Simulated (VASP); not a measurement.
Set up this calculation in VASP 6.6.1, as the native input.

```yaml
Task: single point
Functional: PBE
Potentials_or_basis: VASP PAW PBE potentials, release 64 (Li_sv, Cl)
Cutoff: 520 eV
k_mesh: 12 × 12 × 6
Occupations: gaussian, width 0.1 eV
Spin: no spin polarisation
Dipole_correction: no
Further_INCAR_settings: ALGO = Normal; EDIFF = 1e-06; NBANDS = 34
```

The structure of LiCl3 lies in POSCAR:

```
LiCl3
1.0
    5.5843863875      0.0000000000      0.0000000000
   -2.7921931937      4.8362204761      0.0000000000
    0.0000000000      0.0000000000      7.4868221282
Li Cl
2 6
Direct
    0.3333333333      0.6666666667      0.2500000000
    0.6666666667      0.3333333333      0.7500000000
    0.8333053010      0.6666106019      0.2500000000
    0.1666946990      0.8333053010      0.7500000000
    0.3333893981      0.1666946990      0.2500000000
    0.1666946990      0.3333893981      0.7500000000
    0.8333053010      0.1666946990      0.2500000000
    0.6666106019      0.8333053010      0.7500000000
```

These files were run (other wordings do the same):

INCAR

```
SYSTEM = LiCl3
  PREC = Accurate
  ENCUT = 520
  EDIFF = 1E-6
  ISMEAR = 0
  SIGMA = 0.1
  LREAL = .FALSE.
  LASPH = .TRUE.
  NELM = 80
  ALGO = Normal
  ISIF = 2
  LWAVE = .FALSE.
  LCHARG = .TRUE.
  GGA = PE
  LELF = .TRUE.
  LVHAR = .TRUE.
  NBANDS = 34
```

KPOINTS

```
regular mesh
0
G
  12 12 6
  0 0 0
```

Potentials or basis: VASP PAW PBE potentials, release 64 (Li_sv, Cl).

Run with:

```bash
$ cat potpaw_PBE.64/Li_sv/POTCAR potpaw_PBE.64/Cl/POTCAR > POTCAR
$ mpirun -np 1 vasp_std > vasp.out
```

It gave:

```yaml
Band_gap_on_the_k_mesh: zero (bands 24 and 25 overlap by 1.08 eV)
```

Wall time 16 min on 1 thread of Intel Xeon 8259CL, with other jobs on the host, peak memory 0.53 GiB.
